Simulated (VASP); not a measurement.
Write the native input for VASP 6.6.1 that does the following.

| Item | Value |
| --- | --- |
| Task | single point |
| Functional | PBE |
| Potentials or basis | VASP PAW PBE potentials, release 64 (Si, Al, C) |
| Cutoff | 520 eV |
| k mesh | 1 × 1 × 1 |
| Occupations | fermi-dirac, width 0.01 eV |
| Spin | collinear spin |
| Fixed moment | 1 μB |
| Dipole correction | no |
| Further INCAR settings | LREAL = Auto; ALGO = Normal; EDIFF = 1e-06; NBANDS = 86 |

The structure of AlSi15C15 (a cell with a defect) lies in POSCAR:

```
AlSi15C15
1.0
    6.1879230300      0.0000000600      0.0000000000
   -3.0939615600      5.3588985100      0.0000000000
    0.0000000000      0.0000000000     10.1287833600
Si Al C
15 1 15
Direct
    0.3284308933      0.1641316734      0.9355718908
   -0.0185268586     -0.0248334613      0.6964992487
    0.0012478550     -0.0001782083      0.1841574584
    0.3318337601      0.6655961059      0.9400806258
    0.1891979344      0.8302486006      0.4286655016
    0.0006127814      0.4928848708      0.6925943374
    0.0034338685      0.4942024923      0.1883587527
    0.8304703332      0.1612280861      0.9377670212
    0.6869145928      0.3715032026      0.4397430414
    0.4941602774     -0.0012224582      0.6879693989
    0.5020160047      0.0076569784      0.1854008456
    0.8326921396      0.6565423740      0.9449012443
    0.6725603596      0.8671920080      0.4284766339
    0.5077017216      0.5081072098      0.6965692472
    0.4967718046      0.4997637043      0.1858171839
    0.1700542310      0.3231858164      0.4367892809
    0.3222278245      0.1632592928      0.7420679002
    0.1686408295      0.3261338103      0.2387464431
   -0.0030948448     -0.0070930621     -0.0020894908
    0.3320051977      0.6677114660      0.7512612058
    0.1695611314      0.8305899023      0.2439868553
    0.0113967394      0.5158487316      0.5041502833
    0.0009770785      0.4921677459      0.0031137007
    0.8259230239      0.1556603375      0.7475263051
    0.6701599727      0.3436685648      0.2497210089
    0.5057985517      0.0322668864      0.4964841108
    0.4974233302      0.0013734110     -0.0031513163
    0.8328041865      0.6456183008      0.7641306685
    0.6644326975      0.8381268934      0.2420109023
    0.6021146695      0.5970226825      0.5230165176
    0.4974888277      0.4981169106     -0.0020810002
```

One way to write it, as run:

INCAR

```
SYSTEM = AlSi15C15
  PREC = Accurate
  ENCUT = 520
  EDIFF = 1E-6
  ISMEAR = -1
  SIGMA = 0.01
  LREAL = Auto
  LASPH = .TRUE.
  NELM = 200
  ALGO = Normal
  ISIF = 2
  LWAVE = .FALSE.
  LCHARG = .FALSE.
  ISPIN = 2
  MAGMOM = 0 0.01 0 0 0 0 0 0 0.02 0 0 0 0.02 0 0 0.03 0 0.01 0.01 0 0 0.05 0.01 0.02 0.01 0.02 0 0.01 0 0.19 0
  LORBIT = 11
  NUPDOWN = 1.0
  GGA = PE
  NBANDS = 86
  GGA_COMPAT = .FALSE.
```

KPOINTS

```
regular mesh
0
G
  1 1 1
  0 0 0
```

Potentials or basis: VASP PAW PBE potentials, release 64 (Si, Al, C).

Run with:

```console
$ cat potpaw_PBE.64/Si/POTCAR potpaw_PBE.64/Al/POTCAR potpaw_PBE.64/C/POTCAR > POTCAR
$ mpirun -np 1 vasp_gam > vasp.out
```

Results of the run:

```json
{
 "Pressure": "4.4 GPa",
 "Largest force": "2.896 eV/Å",
 "Net moment": "1.00 μB per cell",
 "Site moments": "Si +0.00, +0.18, +0.02, +0.01, -0.00, +0.04 (each value once); Al +0.00; C +0.01, +0.00, -0.00, +0.02, +0.03 (each value once) μB",
 "Valence electrons inside the program's atomic spheres": "Si 1.64, 1.65, 1.66, 1.63, 1.69 (each value once); Al 0.78; C 2.54, 2.60, 2.58, 2.57, 2.59, 2.56, 2.52, 2.61, 2.51 (each value once)"
}
```

Caveat: the k points lie up to 1.17 Å⁻¹ apart, too coarse for converged energies, forces and pressures; the total moment is fixed, so each spin has its own Fermi level and the state may be an excited one.

Run time: 2.2 min on 1 thread of Intel Xeon 8481C, on a shared host, peak memory 0.56 GiB.
